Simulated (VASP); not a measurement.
# Sr2V (Fm-3m) in VASP: notebook

Runs on Sr2V. Level: PBE. Tasks: relaxation of cell and atoms, single point.

Program: VASP 6.6.1. These are calculated values, not measurements. Logs are shortened: lines on timing, memory, paths and dates and some standing lists are left out, and cuts for length are marked.

### 1 The cell of the first run

Symmetry: Fm-3m, No. 225, cubic system. The conventional cell has a = 7.165 Å, b = 7.165 Å, c = 7.165 Å, α = 90.00°, β = 90.00°, γ = 90.00°. Within 4.1 Å of Sr (site symmetry -43m) lie 4 V at 3.10 Å and 6 Sr at 3.58 Å. V (site symmetry m-3m) has 8 Sr at 3.10 Å within 4.1 Å.

The cell was generated, and may not be a known phase.

### 2 Relaxation of cell and atoms, PBE, collinear spin, ferromagnetic start

INCAR

```
SYSTEM = Sr2V
PREC     = Accurate       ! precision mode
ENCUT    = 600            ! plane-wave cutoff, eV
EDIFF    = 1E-6           ! SCF threshold, eV
ISMEAR   = 0              ! smearing method
SIGMA    = 0.1            ! smearing width, eV
LREAL    = .False.        ! projectors in reciprocal space
LASPH    = .True.         ! aspherical terms in the spheres
NELM     = 150            ! most SCF steps
ALGO     = Fast           ! electronic algorithm
ISIF     = 3              ! what is computed and relaxed
LWAVE    = .False.        ! write WAVECAR
LCHARG   = .False.        ! write CHGCAR
ISPIN    = 2              ! spin polarisation
MAGMOM   = 0 0 2          ! initial moments
LORBIT   = 11             ! projections on sites
LMAXMIX  = 4              ! l up to which the mixer works
GGA      = PE             ! functional
IBRION   = 2              ! ionic algorithm
NSW      = 90             ! ionic steps
EDIFFG   = -0.04          ! ionic threshold
```

KPOINTS

```
Automatic mesh
0
Gamma
  4 4 4
  0 0 0
```

POSCAR

```
Sr2V
1.0
    0.0000000000      3.5827003500      3.5827003500
    3.5827003500      0.0000000000      3.5827003500
    3.5827003500      3.5827003500      0.0000000000
Sr V
2 1
Direct
    0.2500000000      0.2500000000      0.2500000000
    0.7500000000      0.7500000000      0.7500000000
    0.0000000000      0.0000000000      0.0000000000
```

Potentials or basis: VASP PAW PBE potentials, release 64 (Sr_sv, V_sv).

Launch:

```bash
$ cat potpaw_PBE.64/Sr_sv/POTCAR potpaw_PBE.64/V_sv/POTCAR > POTCAR
$ mpirun -np 1 vasp_std > vasp.out
```

OUTCAR:

```text
SYSTEM = Sr2V
   PREC = Accurate
   ENCUT = 600
   EDIFF = 1E-6
   ISMEAR = 0
   LREAL = .False.
   LASPH = .True.
   NELM = 150
   ISIF = 3
   ISPIN = 2
   LORBIT = 11
   GGA = PE
   IBRION = 2
   NSW = 90
   EDIFFG = -0.04

 ion  position               nearest neighbor table
   1  0.250  0.250  0.250-   3 3.10   3 3.10   3 3.10   3 3.10   2 3.58   2 3.58   2 3.58   2 3.58
                             2 3.58   2 3.58
   2  0.750  0.750  0.750-   3 3.10   3 3.10   3 3.10   3 3.10   1 3.58   1 3.58   1 3.58   1 3.58
                             1 3.58   1 3.58
   3  0.000  0.000  0.000-   1 3.10   2 3.10   2 3.10   2 3.10   2 3.10   1 3.10   1 3.10   1 3.10

  LATTYP: Found a face centered cubic cell.
 ALAT       =     7.1654007000

  Lattice vectors:

 A1 = (   0.0000000000,   3.5827003500,   3.5827003500)
 A2 = (   3.5827003500,   0.0000000000,   3.5827003500)
 A3 = (   3.5827003500,   3.5827003500,   0.0000000000)

Analysis of symmetry for initial positions (statically):
=====================================================================
 Subroutine PRICEL returns:
 Original cell was already a primitive cell.

 Routine SETGRP: Setting up the symmetry group for a
 face centered cubic supercell.

 Subroutine GETGRP returns: Found 48 space group operations
 (whereof 48 operations were pure point group operations)
 out of a pool of 48 trial point group operations.

The static configuration has the point symmetry O_h .

Analysis of symmetry for dynamics (positions and initial velocities):
=====================================================================
 Subroutine PRICEL returns:
 Original cell was already a primitive cell.

 Routine SETGRP: Setting up the symmetry group for a
 face centered cubic supercell.

 Subroutine GETGRP returns: Found 48 space group operations
 (whereof 48 operations were pure point group operations)
 out of a pool of 48 trial point group operations.

The dynamic configuration has the point symmetry O_h .

Analysis of structural, dynamic, and magnetic symmetry:
=====================================================================
 Subroutine PRICEL returns:
 Original cell was already a primitive cell.

 Routine SETGRP: Setting up the symmetry group for a
 face centered cubic supercell.

 Subroutine GETGRP returns: Found 48 space group operations
 (whereof 48 operations were pure point group operations)
 out of a pool of 48 trial point group operations.

The overall configuration has the point symmetry O_h .

 Subroutine INISYM returns: Found 48 space group operations
 (whereof 48 operations are pure point group operations),
 and found     1 'primitive' translations

----------------------------------------------------------------------------------------

                                     Primitive cell

  volume of cell :      91.9732

  direct lattice vectors                    reciprocal lattice vectors
     0.000000000  3.582700350  3.582700350    -0.139559536  0.139559536  0.139559536
     3.582700350  0.000000000  3.582700350     0.139559536 -0.139559536  0.139559536
     3.582700350  3.582700350  0.000000000     0.139559536  0.139559536 -0.139559536

  length of vectors
     5.066703425  5.066703425  5.066703425     0.241724208  0.241724208  0.241724208

  position of ions in fractional coordinates (direct lattice)
     0.250000000  0.250000000  0.250000000
     0.750000000  0.750000000  0.750000000
     0.000000000  0.000000000  0.000000000

  ion indices of the primitive-cell ions
   primitive index   ion index
                 1           1
                 2           2
                 3           3

----------------------------------------------------------------------------------------

 KPOINTS: Automatic mesh

Automatic generation of k-mesh.
 Grid dimensions read from file:
 generate k-points for:    4    4    4

 Generating k-lattice:

  Cartesian coordinates                     Fractional coordinates (reciprocal lattice)
    -0.034889884  0.034889884  0.034889884     0.250000000  0.000000000  0.000000000
     0.034889884 -0.034889884  0.034889884     0.000000000  0.250000000  0.000000000
     0.034889884  0.034889884 -0.034889884     0.000000000  0.000000000  0.250000000

  Length of vectors
     0.060431052  0.060431052  0.060431052

  Shift w.r.t. Gamma in fractional coordinates (k-lattice)
     0.000000000  0.000000000  0.000000000

 Subroutine IBZKPT returns following result:
 ===========================================

 Found      8 irreducible k-points:

 Following reciprocal coordinates:
            Coordinates               Weight
  0.000000  0.000000  0.000000      1.000000
  0.250000  0.000000  0.000000      8.000000
  0.500000  0.000000  0.000000      4.000000
  0.250000  0.250000  0.000000      6.000000
  0.500000  0.250000  0.000000     24.000000
 -0.250000  0.250000  0.000000     12.000000
  0.500000  0.500000  0.000000      3.000000
 -0.250000  0.500000  0.250000      6.000000
   k-points           NKPTS =      8   k-points in BZ     NKDIM =      8   number of bands    NBANDS=     21
   number of dos      NEDOS =    301   number of ions     NIONS =      3
   total plane-waves  NPLWV =  64000
   dimension x,y,z NGX =    40 NGY =   40 NGZ =   40
   dimension x,y,z NGXF=    80 NGYF=   80 NGZF=   80
   ions per type =               2   1
   NGX,Y,Z   is equivalent  to a cutoff of  13.12, 13.12, 13.12 a.u.
   NGXF,Y,Z  is equivalent  to a cutoff of  26.25, 26.25, 26.25 a.u.
 SYSTEM =  Sr2V
   PREC   = accura    normal or accurate (medium, high low for compatibility)
   ISTART =      0    job   : 0-new  1-cont  2-samecut
   ICHARG =      2    charge: 1-file 2-atom 10-const
   ISPIN  =      2    spin polarized calculation?
   LNONCOLLINEAR =      F non collinear calculations
   LSORBIT =      F    spin-orbit coupling
   LASPH  =      T    aspherical Exc in radial PAW
   ENCUT  =  600.0 eV  44.10 Ry    6.64 a.u.  10.12 10.12 10.12*2*pi/ulx,y,z
   NELM   =    150;   NELMIN=  2; NELMDL= -5     # of ELM steps
   EDIFF  = 0.1E-05   stopping-criterion for ELM
   LREAL  =      F    real-space projection
   EDIFFG = -.4E-01   stopping-criterion for IOM
   NSW    =     90    number of steps for IOM
   IBRION =      2    ionic relax: 0-MD 1-quasi-New 2-CG
   NFREE  =      1    steps in history (QN), initial steepest desc. (CG)
   ISIF   =      3    stress and relaxation
   ISYM   =      2    0-nonsym 1-usesym 2-fastsym
   POTIM  = 0.5000    time-step for ionic-motion
   TEBEG  =    0.0;   TEEND  =   0.0 temperature during run
   PSTRESS=    0.0 pullay stress
   NELECT =      33.0000    total number of electrons
   NUPDOWN=      -1.0000    fix difference up-down
   EMIN   =  10.00;   EMAX   =-10.00  energy-range for DOS
   EFERMI =   0.00;   METHOD = LEGACY
   ISMEAR =     0;   SIGMA  =   0.10  broadening in eV -4-tet -1-fermi 0-gaus
   EFERMI_NEDOS =   21; number of points for ismear=-14 and -15
   IALGO  =     68    algorithm
   IMIX   =      4    mixing-type and parameters
     AMIX     =   0.40;   BMIX     =  1.00
     AMIX_MAG =   1.60;   BMIX_MAG =  1.00
  volume/ion in A,a.u.               =      30.66       206.89
  Fermi-wavevector in a.u.,A,eV,Ry     =   1.163302  2.198321 18.412365  1.353271
  Thomas-Fermi vector in A             =   2.299853
   LORBIT       =     11    0 simple, 1 ext, 2 COOP (PROOUT), +10 PAW based schemes
   GGA     = PE    functional components
   LHFCALC =     F    Hartree Fock is set to
   AEXX    =    0.0000 exact exchange contribution
   IVDW    =     0    specifies the selected vdW correction
   LEPSILON=     F    determine dielectric tensor
   LRPA    =     F    only Hartree local field effects (RPA)
 conjugate gradient relaxation of ions
 spin polarized calculation
 RMM-DIIS sequential band-by-band and
 Gauss-broadening in eV      SIGMA  =   0.10
  energy-cutoff  :      600.00
  volume of cell :       91.97
 maximum number of plane-waves:      3119
   NGX = 21   NGY = 21   NGZ = 21

--------------------------------------- Ionic step        1  -------------------------------------------

 number of electron      33.0000008 magnetization       4.6952158

 Free energy of the ion-electron system (eV)
  ---------------------------------------------------
  ext. energy  EPLUGINS =         0.00000000
  ---------------------------------------------------
  free energy    TOTEN  =        -8.77526956 eV

  energy without entropy =       -8.76493982  energy(sigma->0) =       -8.77010469

 E-fermi :   3.5575     XC(G=0):  -9.0732

 val. band max:        3.3906875146   @ k =   0.5000   0.5000   0.0000
 cond. band min:       3.5617805943   @ k =  -0.2500   0.2500   0.0000
 fundamental gap:      0.1710930797
 Fermi energy:         3.5574780120

 spin component 1

 k-point     1 :       0.0000    0.0000    0.0000
  band No.  band energies     occupation
      1     -60.7706      1.00000
      2     -34.7145      1.00000
      3     -34.7145      1.00000
      4     -34.7145      1.00000
      5     -32.0005      1.00000
      6     -31.8600      1.00000
[... 13 lines left out ...]
     20       3.3185      0.99964
     21       3.3185      0.99964
[... 457 lines left out ...]
 POSITION                                       TOTAL-FORCE (eV/Angst)
 -----------------------------------------------------------------------------------
      2.00156      2.00156      2.00156        -0.000000     -0.000000      0.000000
      6.00467      6.00467      6.00467        -0.000000      0.000000     -0.000000
      0.00000      0.00000      0.00000         0.000000     -0.000000      0.000000
 -----------------------------------------------------------------------------------
    total drift:                               -0.000000     -0.000000      0.000000

  FREE ENERGIE OF THE ION-ELECTRON SYSTEM (eV)
  ---------------------------------------------------
  free  energy   TOTEN  =        -9.6958527837 eV

  energy  without entropy=       -9.6813790004  energy(sigma->0) =       -9.68861589

--------------------------------------- Ionic step        4  -------------------------------------------

 number of electron      33.0000005 magnetization       5.0488940

 Free energy of the ion-electron system (eV)
  ---------------------------------------------------
  ext. energy  EPLUGINS =         0.00000000
  ---------------------------------------------------
  free energy    TOTEN  =        -9.69757514 eV

  energy without entropy =       -9.68318826  energy(sigma->0) =       -9.69038170

 E-fermi :   1.8642     XC(G=0):  -7.8061

 val. band max:        1.8309826361   @ k =   0.5000   0.5000   0.0000
 cond. band min:       1.9554518498   @ k =   0.2500   0.2500   0.0000
 fundamental gap:      0.1244692137
 Fermi energy:         1.8641819178

 spin component 1

 k-point     1 :       0.0000    0.0000    0.0000
  band No.  band energies     occupation
      1     -62.4065      1.00000
      2     -36.3236      1.00000
      3     -36.3236      1.00000
      4     -36.3236      1.00000
      5     -34.2220      1.00000
      6     -34.1900      1.00000
[... 13 lines left out ...]
     20       1.9781      0.05366
     21       1.9781      0.05366
[... 383 lines left out ...]
 POSITION                                       TOTAL-FORCE (eV/Angst)
 -----------------------------------------------------------------------------------
      2.01145      2.01145      2.01145        -0.000000     -0.000000      0.000000
      6.03435      6.03435      6.03435         0.000000      0.000000     -0.000000
      4.02290      4.02290      0.00000         0.000000     -0.000000      0.000000
 -----------------------------------------------------------------------------------
    total drift:                               -0.000000     -0.000000      0.000000

  FREE ENERGIE OF THE ION-ELECTRON SYSTEM (eV)
  ---------------------------------------------------
  free  energy   TOTEN  =        -9.6975751373 eV

  energy  without entropy=       -9.6831882556  energy(sigma->0) =       -9.69038170

 reached required accuracy - stopping structural energy minimisation

 total charge

# of ion       s       p       d       tot
------------------------------------------
    1        2.056   5.721   0.176   7.953
    2        2.056   5.721   0.176   7.953
    3        2.286   6.012   3.130  11.428
--------------------------------------------------
tot          6.398  17.454   3.482  27.335

 magnetization (x)

# of ion       s       p       d       tot
------------------------------------------
    1        0.010   0.023   0.087   0.120
    2        0.010   0.023   0.087   0.120
    3        0.062   0.033   3.073   3.168
--------------------------------------------------
tot          0.081   0.079   3.247   3.408
```

It took 9.7 min on 1 thread of AMD EPYC 7R13 (Zen 3), shared host; peak memory 0.28 GiB.

Results:

- Free energy: -9.6976 eV
- Relaxed volume: 43.40 Å³/atom
- Relaxed cell: a = 5.689 Å, b = 5.689 Å, c = 5.689 Å, α = 60.00°, β = 60.00°, γ = 60.00°
- Space group after relaxing (to 0.1 Å): Fm-3m (No. 225)
- Energy gained by relaxing: 307.4 meV/atom
- Ionic steps: 4
- Pressure after relaxing: 0.0 GPa
- Net moment: 5.05 μB per cell
- Site moments: Sr +0.12; V +3.17 μB
- Valence electrons inside the program's atomic spheres: Sr 7.95; V 11.43

Step by step:
```tsv
step	energy change (eV)	largest force (eV/Å)	pressure (GPa)	volume (Å³)
1	0.0000	0.0000	9.93	91.97
2	-0.8610	0.0000	1.67	119.65
3	-0.9206	0.0000	0.28	128.30
4	-0.9223	0.0000	0.02	130.21
```

Final structure:
```yaml
crystal:
  lattice:
    - [0.00000, 4.02290, 4.02290]
    - [4.02290, 0.00000, 4.02290]
    - [4.02290, 4.02290, 0.00000]
  atoms:
    - { symbol: Sr, position: [0.25000, 0.25000, 0.25000] }
    - { symbol: Sr, position: [0.75000, 0.75000, 0.75000] }
    - { symbol: V, position: [0.00000, 0.00000, 0.00000] }
```

Levels at points of the mesh, in eV from the Fermi level:
Spin up:
| k point | band 16 | band 17 | band 18 | band 19 | band 20 | band 21 |
| --- | --- | --- | --- | --- | --- | --- |
| (0.00, 0.00, 0.00) | -0.34 | -0.34 | -0.34 | 0.11 | 0.11 | 0.11 |
| (0.50, 0.00, 0.00) | -0.47 | -0.47 | -0.32 | -0.32 | 0.65 | 0.65 |
| (0.50, 0.50, 0.00) | -0.95 | -0.32 | -0.32 | -0.03 | 0.94 | 1.59 |
Spin down:
| k point | band 12 | band 13 | band 14 | band 15 | band 16 | band 17 |
| --- | --- | --- | --- | --- | --- | --- |
| (0.00, 0.00, 0.00) | -17.92 | -3.28 | 0.77 | 0.77 | 0.80 | 0.80 |
| (0.50, 0.00, 0.00) | -18.00 | -1.59 | -1.01 | 1.19 | 1.19 | 1.46 |
| (0.50, 0.50, 0.00) | -17.89 | -1.03 | -0.79 | -0.13 | 0.43 | 1.95 |

Caveat: the k points lie up to 0.34 Å⁻¹ apart in the final cell; the volume moved by over 15 % at a fixed basis, so the end points are rough; the highest band is partly filled, so the run has too few bands.

### 3 Single point, PBE, collinear spin, ferromagnetic start

This run uses another cell than the first one, of 43.38 Å³/atom.

INCAR

```
SYSTEM = Sr2V
  PREC = Accurate
  ENCUT = 520
  EDIFF = 1E-6
  ISMEAR = 0
  SIGMA = 0.1
  LREAL = .FALSE.
  LASPH = .TRUE.
  NELM = 150
  ALGO = Normal
  ISIF = 2
  LWAVE = .FALSE.
  LCHARG = .TRUE.
  ISPIN = 2
  MAGMOM = 0.21 0.21 3.99
  LORBIT = 11
  LMAXMIX = 4
  GGA = PE
  LELF = .TRUE.
  LVHAR = .TRUE.
  NBANDS = 28
```

KPOINTS

```
regular mesh
0
G
  10 10 10
  0 0 0
```

POSCAR

```
Sr2V
1.0
    0.0000000000      4.0220397195      4.0220397195
    4.0220397195      0.0000000000      4.0220397195
    4.0220397195      4.0220397195      0.0000000000
Sr V
2 1
Direct
    0.2500000000      0.2500000000      0.2500000000
    0.7500000000      0.7500000000      0.7500000000
    0.0000000000      0.0000000000      0.0000000000
```

Potentials or basis: VASP PAW PBE potentials, release 64 (Sr_sv, V_sv).

Launch:

```bash
$ cat potpaw_PBE.64/Sr_sv/POTCAR potpaw_PBE.64/V_sv/POTCAR > POTCAR
$ mpirun -np 1 vasp_std > vasp.out
```

Run time: 6.8 min. Hardware: 1 thread of AMD EPYC 7R13 (Zen 3), shared host; peak memory 0.44 GiB.

It converged, with:

```
Free energy                                           : -9.7117 eV
Pressure                                              : 0.1 GPa
Band gap on the k mesh                                : zero (filled and empty bands overlap)
Net moment                                            : 4.97 μB per cell
Site moments                                          : Sr +0.12; V +3.16 μB
Valence electrons inside the program's atomic spheres : Sr 7.96; V 11.43
```

Levels at points of the mesh, in eV from the Fermi level:
Spin up:
```csv
k point,band 17,band 18,band 19,band 20,band 21,band 22
"(0.00, 0.00, 0.00)",-0.33,-0.33,0.13,0.13,0.13,2.08
"(0.50, 0.00, 0.00)",-0.45,-0.31,-0.31,0.67,0.67,2.46
"(0.50, 0.50, 0.00)",-0.31,-0.31,-0.03,0.96,0.96,1.46
```
Spin down:
| k point | band 11 | band 12 | band 13 | band 14 | band 15 | band 16 | band 17 | band 18 |
| --- | --- | --- | --- | --- | --- | --- | --- | --- |
| (0.00, 0.00, 0.00) | -17.91 | -17.91 | -3.29 | 0.76 | 0.76 | 0.79 | 0.79 | 0.79 |
| (0.50, 0.00, 0.00) | -17.99 | -17.99 | -1.60 | -1.02 | 1.18 | 1.18 | 1.45 | 1.49 |
| (0.50, 0.50, 0.00) | -17.90 | -17.88 | -1.04 | -0.81 | -0.12 | 0.42 | 1.85 | 1.85 |

The gap in the log of VASP goes by the Fermi energy; the results here count the filled bands.